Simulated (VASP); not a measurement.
Input of a VASP 6.6.1 run:

The input INCAR:

```
PREC     = Accurate       # precision mode
ENCUT    = 520            # plane-wave cutoff, eV
EDIFF    = 1E-6           # SCF threshold, eV
ISMEAR   = 0              # smearing method
SIGMA    = 0.05           # smearing width, eV
LREAL    = False          # projectors in reciprocal space
LASPH    = True           # aspherical terms in the spheres
NELM     = 120            # most SCF steps
ALGO     = Normal         # electronic algorithm
ISIF     = 2              # what is computed and relaxed
LWAVE    = False          # write WAVECAR
LCHARG   = False          # write CHGCAR
LDIPOL   = True         
IDIPOL   = 3            
DIPOL    = 0.5 0.5 0.256
GGA      = PE             # functional
IVDW     = 12             # dispersion correction
NBANDS   = 28             # bands
GGA_COMPAT= False        
NELMDL   = -8
```

The input KPOINTS:

```
Automatic mesh
0
Gamma
  7 7 1
```

POSCAR

```
SnO
1.0
    3.8201526697      0.0002954396      0.0000000000
   -0.0003145245      3.8201526682      0.0000000000
    0.0000000000      0.0000000000     22.2260755522
Sn O
2 2
Direct
    0.9999453086      0.9999453086      0.2024648926
    0.4999453086      0.4999453086      0.3087831570
    0.9999461247      0.4999461247      0.2556240248
    0.4999461247      0.9999461247      0.2556240248
```

Potentials or basis: VASP PAW PBE potentials, release 64 (Sn_d, O).

Run with:

```bash
$ cat potpaw_PBE.64/Sn_d/POTCAR potpaw_PBE.64/O/POTCAR > POTCAR
$ mpirun -np 1 vasp_std > vasp.out
```

Problem. Predict the largest force.

Solution. 0.097 eV/Å.

Problem. Estimate the dispersion energy per atom.

Solution. -0.137 eV.

Forces on the atoms (eV/Å):
```
Sn   0.000  0.000 -0.097
Sn   0.000  0.000  0.097
O    0.000  0.000  0.000
O    0.000  0.000  0.000
```

Time and hardware: the PBE+D3(BJ) single point behind this (4 atoms in its input) took 4.3 min of wall time on one MPI rank of Intel Xeon 8259CL. The host was shared with other jobs.
